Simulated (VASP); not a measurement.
Write the native input for VASP 6.6.1 that does the following.

```
Task                   : single point
Functional             : PBE
Potentials or basis    : VASP PAW PBE potentials, release 64 (Mn_pv, O)
Cutoff                 : 520 eV
k mesh                 : 5 × 5 × 7
Occupations            : fermi-dirac, width 0.02 eV
Spin                   : no spin polarisation
Dipole correction      : no
Further INCAR settings : ALGO = Normal; EDIFF = 1e-06; NBANDS = 34
```

The structure of MnO2 lies in POSCAR:

```
MnO2
1.0
    4.3983000000      0.0000000000      0.0000000000
    0.0000000000      4.3983000000      0.0000000000
    0.0000000000      0.0000000000      2.8730000000
Mn O
2 4
Direct
    0.0000000000      0.0000000000      0.0000000000
    0.5000000000      0.5000000000      0.5000000000
    0.3051500000      0.3051500000      0.0000000000
    0.1948500000      0.8051500000      0.5000000000
    0.6948500000      0.6948500000      0.0000000000
    0.8051500000      0.1948500000      0.5000000000
```

These files were run (other wordings do the same):

INCAR

```
PREC     = Accurate       # precision mode
ENCUT    = 520            # plane-wave cutoff, eV
EDIFF    = 1E-6           # SCF threshold, eV
ISMEAR   = -1             # smearing method
SIGMA    = 0.02           # smearing width, eV
LREAL    = False          # projectors in reciprocal space
LASPH    = True           # aspherical terms in the spheres
NELM     = 60             # most SCF steps
ALGO     = Normal         # electronic algorithm
ISIF     = 2              # what is computed and relaxed
LWAVE    = False          # write WAVECAR
LCHARG   = False          # write CHGCAR
GGA      = PE             # functional
NBANDS   = 34             # bands
```

KPOINTS

```
Automatic mesh
0
Gamma
  5 5 7
```

Potentials or basis: VASP PAW PBE potentials, release 64 (Mn_pv, O).

Command:

```bash
$ cat potpaw_PBE.64/Mn_pv/POTCAR potpaw_PBE.64/O/POTCAR > POTCAR
$ mpirun -np 1 vasp_std > vasp.out
```

Results of the run:

- Pressure: -5.4 GPa
- Largest force: 0.339 eV/Å
- Band gap on the k mesh: zero (band 25 reaches 5.54 eV, above the bottom of band 26 at 4.80 eV)

Caveat: the run has no spin polarisation; semilocal functionals often make such compounds metallic where correlation or magnetic order opens a gap, which also shifts bond lengths.

It took 37 s on 1 thread of Intel Xeon 6975P-C, on a shared host, peak memory 0.19 GiB.
